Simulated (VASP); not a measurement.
Input of a VASP 6.6.1 run:

The input POSCAR:

```
CaO
1.0
    0.0000000000      2.3544897713      2.3544897713
    2.3544897713      0.0000000000      2.3544897713
    2.3544897713      2.3544897713      0.0000000000
Ca O
1 1
Direct
    0.0000000000      0.0000000000      0.0000000000
    0.5000000000      0.5000000000      0.5000000000
```

File INCAR.step1:

```
SYSTEM = CaO
ALGO = Normal ; EDIFF = 1E-5
ENCUT = 1480 ; GGA = PE
GGA_COMPAT = .False. ; ISMEAR = -1
LASPH = .True. ; LCHARG = .False.
LREAL = .False. ; LWAVE = .True.
NBANDS = 15 ; NELM = 120
PREC = Accurate ; SIGMA = 0.05
```

INCAR.step2

```
SYSTEM = CaO
ALGO = Normal ; EDIFF = 1E-6
ENCUT = 1480 ; GGA_COMPAT = .False.
ISIF = 2 ; ISMEAR = -1
ISTART = 1 ; IVDW = 12
LASPH = .True. ; LCHARG = .True.
LELF = .True. ; LMIXTAU = .True.
LREAL = .False. ; LVHAR = .True.
LWAVE = .False. ; METAGGA = R2SCAN
NBANDS = 15 ; NELM = 120
PREC = Accurate ; SIGMA = 0.05
VDW_A1 = 0.49484001 ; VDW_A2 = 5.73083694
VDW_S6 = 1.0 ; VDW_S8 = 0.78981345
```

The input KPOINTS:

```
k-points
0
Gamma
  10 10 10
  0 0 0
```

Potentials or basis: VASP PAW PBE potentials, release 64 (Ca_sv, O_h).

Launch:

```sh
$ cat potpaw_PBE.64/Ca_sv/POTCAR potpaw_PBE.64/O_h/POTCAR > POTCAR
$ cp INCAR.step1 INCAR
$ mpirun -np 1 vasp_std > vasp.out
$ cp INCAR.step2 INCAR
$ mpirun -np 1 vasp_std > vasp.out
```

Problem. What does it give for the band gap on the k mesh?

Solution. 4.17 eV (least direct gap 4.52 eV).

Problem. Predict the pressure.

Solution. 6.6 GPa.

Caveat: the cell stands under pressure; the PAW data sets were made with another functional, which shifts forces and pressure a little. A k mesh can miss the band edges.

Timing: the r2SCAN+D3(BJ) single point behind this (2 atoms in its input) needed 4.6 min on one MPI rank of Intel Xeon Platinum 8488C (Sapphire Rapids). The host was shared with other jobs.
